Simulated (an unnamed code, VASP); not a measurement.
# Two plane-wave programs on Be

```
Be
1.0
     3.00104    1.73265    2.10228
    -3.00104    1.73265    2.10228
     0.00000   -3.46531    2.10228
Be
8
Cartesian
  1.8370 0.0000 3.1534
  1.1638 1.7327 2.1023
  0.0000 0.0000 1.5765
  -0.9185 -1.5908 3.1534
  -0.9185 1.5908 3.1534
  0.0000 0.0000 4.7303
  -2.0824 0.1416 2.1023
  0.9186 -1.8742 2.1023
```

Alike in both runs: functional PBE; k mesh 10 × 10 × 10; occupations fermi-dirac, width 0.15 eV; no spin polarisation.

The unnamed code relaxed the structure, and its values are those at the end. VASP's run is a single point on that final structure, the one shown.

```csv
,VASP,unnamed code
version,VASP 6.6.1,unnamed code
potentials or method,"VASP PAW PBE potentials, release 64 (Be)","scalar-relativistic, plane waves, PAW"
plane-wave cutoff (eV),520,420
valence electrons in the cell,16,16
```

The unnamed code gave:

| Property | Result |
| --- | --- |
| gap on the k mesh at the Fermi level (eV) | none |
| pressure (GPa) | 0.0 |

Problem. What did VASP give for the same quantities?

Solution. gap on the k mesh at the Fermi level (eV): none; pressure (GPa): 0.1.

A gap of «none» marks a metal or a gap that the smearing closes.

Time and hardware:

|  | unnamed code | VASP |
| --- | --- | --- |
| wall time | 49 s | not given |
| run on | 1 thread | 1 core |
| processor | Intel Xeon Platinum 8488C (Sapphire Rapids) | Intel Xeon 6975P-C (Granite Rapids) |
| launch command | `dft run input.yaml --threads 1 --pin off --max-ram 2048MiB --backend cpu --events-out ev --progress --plain --runs-dir out` | `mpirun -np 1 vasp_std > vasp.out` |

Each run was timed once on a shared host, so it is rough. The unnamed code's time covers its whole relaxation, of 7 steps. The unnamed code was a development build.
